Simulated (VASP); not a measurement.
# BeTl2 (Fm-3m) in VASP: single point with PBE

Aim: the single point of BeTl2 with PBE.

Everything below comes from runs of VASP 6.6.1. Logs are shortened: lines on timing, memory, paths and dates and some standing lists are left out, and cuts for length are marked.

### 1 The cell of the first run

Symmetry: Fm-3m, No. 225, cubic system. Conventional cell: a = 6.194 Å, b = 6.194 Å, c = 6.194 Å, α = 90.00°, β = 90.00°, γ = 90.00°. Within 3.5 Å of Tl (site symmetry -43m) lie 4 Be at 2.68 Å and 6 Tl at 3.10 Å. Be (site symmetry m-3m) has 8 Tl at 2.68 Å within 3.5 Å.

### 2 Single point, PBE

The input, POSCAR:

```
BeTl2
1.0
    0.0000000000      3.0968070000      3.0968070000
    3.0968070000      0.0000000000      3.0968070000
    3.0968070000      3.0968070000      0.0000000000
Tl Be
2 1
Direct
    0.2500000000      0.2500000000      0.2500000000
    0.7500000000      0.7500000000      0.7500000000
    0.0000000000      0.0000000000      0.0000000000
```

The input, INCAR.step1:

```
SYSTEM = BeTl2
ALGO = Normal
EDIFF = 1E-6
ENCUT = 520
GGA = PE
GGA_COMPAT = .False.
ISIF = 2
ISMEAR = -1
LASPH = .True.
LCHARG = .True.
LORBIT = 11
LREAL = .False.
LWAVE = .False.
NBANDS = 21
NEDOS = 2001
NELM = 120
PREC = Accurate
SIGMA = 0.1
```

The input, KPOINTS.step1:

```
k-points
0
Gamma
  9 9 9
  0 0 0
```

The input, INCAR.step2:

```
SYSTEM = BeTl2
ALGO = Normal
EDIFF = 1E-6
ENCUT = 520
GGA = PE
GGA_COMPAT = .False.
ICHARG = 11
ISIF = 2
ISMEAR = -5
LASPH = .True.
LCHARG = .False.
LORBIT = 11
LREAL = .False.
LWAVE = .False.
NBANDS = 21
NEDOS = 2001
NELM = 120
PREC = Accurate
SIGMA = 0.1
```

The input, KPOINTS.step2:

```
k-points
0
Gamma
  14 14 14
  0 0 0
```

Potentials or basis: VASP PAW PBE potentials, release 64 (Tl_d, Be).

Command:

```sh
cat potpaw_PBE.64/Tl_d/POTCAR potpaw_PBE.64/Be/POTCAR > POTCAR
cp INCAR.step1 INCAR
cp KPOINTS.step1 KPOINTS
mpirun -np 1 vasp_std > vasp.out
cp INCAR.step2 INCAR
cp KPOINTS.step2 KPOINTS
mpirun -np 1 vasp_std > vasp.out
```

OUTCAR:

```text
SYSTEM = BeTl2
   EDIFF = 1E-6
   ENCUT = 520
   GGA = PE
   ICHARG = 11
   ISIF = 2
   ISMEAR = -5
   LASPH = .True.
   LORBIT = 11
   LREAL = .False.
   NELM = 120
   PREC = Accurate

 ion  position               nearest neighbor table
   1  0.250  0.250  0.250-   3 2.68   3 2.68   3 2.68   3 2.68   2 3.10   2 3.10   2 3.10   2 3.10
                             2 3.10   2 3.10
   2  0.750  0.750  0.750-   3 2.68   3 2.68   3 2.68   3 2.68   1 3.10   1 3.10   1 3.10   1 3.10
                             1 3.10   1 3.10
   3  0.000  0.000  0.000-   2 2.68   2 2.68   2 2.68   1 2.68   2 2.68   1 2.68   1 2.68   1 2.68

  LATTYP: Found a face centered cubic cell.
 ALAT       =     6.1936140000

  Lattice vectors:

 A1 = (   0.0000000000,   3.0968070000,   3.0968070000)
 A2 = (   3.0968070000,   0.0000000000,   3.0968070000)
 A3 = (   3.0968070000,   3.0968070000,   0.0000000000)

Analysis of symmetry for initial positions (statically):
=====================================================================
 Subroutine PRICEL returns:
 Original cell was already a primitive cell.

 Routine SETGRP: Setting up the symmetry group for a
 face centered cubic supercell.

 Subroutine GETGRP returns: Found 48 space group operations
 (whereof 48 operations were pure point group operations)
 out of a pool of 48 trial point group operations.

The static configuration has the point symmetry O_h .

Analysis of symmetry for dynamics (positions and initial velocities):
=====================================================================
 Subroutine PRICEL returns:
 Original cell was already a primitive cell.

 Routine SETGRP: Setting up the symmetry group for a
 face centered cubic supercell.

 Subroutine GETGRP returns: Found 48 space group operations
 (whereof 48 operations were pure point group operations)
 out of a pool of 48 trial point group operations.

The dynamic configuration has the point symmetry O_h .

 Subroutine INISYM returns: Found 48 space group operations
 (whereof 48 operations are pure point group operations),
 and found     1 'primitive' translations

----------------------------------------------------------------------------------------

                                     Primitive cell

  volume of cell :      59.3981

[... 96 lines left out ...]
   IBRION =     -1    ionic relax: 0-MD 1-quasi-New 2-CG
   NFREE  =      0    steps in history (QN), initial steepest desc. (CG)
   ISIF   =      2    stress and relaxation
   ISYM   =      2    0-nonsym 1-usesym 2-fastsym
   POTIM  = 0.5000    time-step for ionic-motion
   TEBEG  =    0.0;   TEEND  =   0.0 temperature during run
   PSTRESS=    0.0 pullay stress
   NELECT =      28.0000    total number of electrons
   NUPDOWN=      -1.0000    fix difference up-down
   EMIN   =  10.00;   EMAX   =-10.00  energy-range for DOS
   EFERMI =   0.00;   METHOD = LEGACY
   ISMEAR =    -5;   SIGMA  =   0.10  broadening in eV -4-tet -1-fermi 0-gaus
   EFERMI_NEDOS =   21; number of points for ismear=-14 and -15
   IALGO  =     38    algorithm
   IMIX   =      4    mixing-type and parameters
     AMIX     =   0.40;   BMIX     =  1.00
     AMIX_MAG =   1.60;   BMIX_MAG =  1.00
  volume/ion in A,a.u.               =      19.80       133.61
  Fermi-wavevector in a.u.,A,eV,Ry     =   1.274100  2.407699 22.086742  1.623330
  Thomas-Fermi vector in A             =   2.406886
   LORBIT       =     11    0 simple, 1 ext, 2 COOP (PROOUT), +10 PAW based schemes
   GGA     = PE    functional components
   LHFCALC =     F    Hartree Fock is set to
   AEXX    =    0.0000 exact exchange contribution
   IVDW    =     0    specifies the selected vdW correction
   LEPSILON=     F    determine dielectric tensor
   LRPA    =     F    only Hartree local field effects (RPA)
 non-spin polarized calculation
 Fermi weights with tetrahedron method with Bloechl corrections
  energy-cutoff  :      520.00
  volume of cell :       59.40
 maximum number of plane-waves:      1639
 NGX is ok and might be reduce to    36

 number of electron      28.0000003 magnetization

 Free energy of the ion-electron system (eV)
  ---------------------------------------------------
  ext. energy  EPLUGINS =         0.00000000
  ---------------------------------------------------
  free energy    TOTEN  =        -6.43505772 eV

  energy without entropy =       -6.43505772  energy(sigma->0) =       -6.43505772

 E-fermi :   7.7792     XC(G=0): -10.6776

 val. band max:        7.8304477012   @ k =   0.2143   0.0714   0.0000
 cond. band min:       7.6219349290   @ k =   0.1429   0.1429   0.0000
 fundamental gap:     -0.2085127722
 Fermi energy:         7.7792090529

 k-point     1 :       0.0000    0.0000    0.0000
  band No.  band energies     occupation
      1      -4.7994      2.00000
      2      -4.7994      2.00000
      3      -4.5384      2.00000
      4      -4.5384      2.00000
      5      -4.5384      2.00000
      6      -3.5691      2.00000
[... 565 lines left out ...]
     20      14.3406      0.00000
     21      16.1344      0.00000

 [... further k-points ...]

------------------------ aborting loop because EDIFF is reached ----------------------------------------

  FORCE on cell =-STRESS in cart. coord.  units (eV):
  Direction    XX          YY          ZZ          XY          YZ          ZX
  --------------------------------------------------------------------------------------
  -------------------------------------------------------------------------------------
  Total        3.5909019      3.5909019      3.5909019      0.0000000     -0.0000000      0.0000000
  in kB       96.8593853     96.8593853     96.8593853      0.0000000     -0.0000000      0.0000000
  external PRESSURE =      96.8593853 kB  Pullay stress =       0.0000000 kB

 VOLUME and BASIS-vectors are now :
 -----------------------------------------------------------------------------
  energy-cutoff  :      520.00
  volume of cell :       59.40
      direct lattice vectors                 reciprocal lattice vectors
     0.000000000  3.096807000  3.096807000    -0.161456623  0.161456623  0.161456623
     3.096807000  0.000000000  3.096807000     0.161456623 -0.161456623  0.161456623
     3.096807000  3.096807000  0.000000000     0.161456623  0.161456623 -0.161456623

 POSITION                                       TOTAL-FORCE (eV/Angst)
 -----------------------------------------------------------------------------------
      1.54840      1.54840      1.54840         0.000000      0.000000      0.000000
      4.64521      4.64521      4.64521        -0.000000     -0.000000     -0.000000
      0.00000      0.00000      0.00000         0.000000      0.000000     -0.000000
 -----------------------------------------------------------------------------------
    total drift:                                0.000000      0.000000      0.000000

  FREE ENERGIE OF THE ION-ELECTRON SYSTEM (eV)
  ---------------------------------------------------
  free  energy   TOTEN  =        -6.4350577150 eV

  energy  without entropy=       -6.4350577150  energy(sigma->0) =       -6.43505772

 total charge

# of ion       s       p       d       tot
------------------------------------------
    1        1.083   0.645   9.644  11.372
    2        1.083   0.645   9.644  11.372
    3        0.389   0.515   0.000   0.904
--------------------------------------------------
tot          2.556   1.804  19.288  23.647
```

OUTCAR.step1:

```text
SYSTEM = BeTl2
   EDIFF = 1E-6
   ENCUT = 520
   GGA = PE
   ISIF = 2
   ISMEAR = -1
   LASPH = .True.
[... 807 lines left out ...]
    total drift:                                0.000000      0.000000      0.000000

  FREE ENERGIE OF THE ION-ELECTRON SYSTEM (eV)
  ---------------------------------------------------
  free  energy   TOTEN  =        -6.4629841904 eV

  energy  without entropy=       -6.4348027915  energy(sigma->0) =       -6.44889349

 total charge

# of ion       s       p       d       tot
------------------------------------------
    1        1.087   0.644   9.644  11.374
    2        1.087   0.644   9.644  11.374
    3        0.391   0.511   0.000   0.901
--------------------------------------------------
tot          2.564   1.798  19.287  23.649
```

Wall time 89 s (1 thread of Intel Xeon 8481C, shared host); peak memory 0.27 GiB.

Results:

| Item | Value |
| --- | --- |
| Valence electrons inside the program's atomic spheres | Tl 11.37; Be 0.90 |

Levels at points of the mesh, in eV from the Fermi level:
| k point | band 11 | band 12 | band 13 | band 14 | band 15 | band 16 | band 17 | band 18 |
| --- | --- | --- | --- | --- | --- | --- | --- | --- |
| (0.00, 0.00, 0.00) | -10.91 | -0.29 | 1.27 | 1.27 | 1.27 | 2.20 | 2.20 | 2.20 |
| (0.50, 0.00, 0.00) | -8.08 | -8.01 | 0.35 | 0.35 | 0.76 | 2.70 | 2.70 | 3.27 |
| (0.50, 0.50, 0.00) | -7.33 | -5.26 | -3.77 | -2.64 | -2.64 | 2.55 | 7.32 | 8.75 |

Caveat: spin-orbit coupling is left out, which moves the levels of the heavy elements.
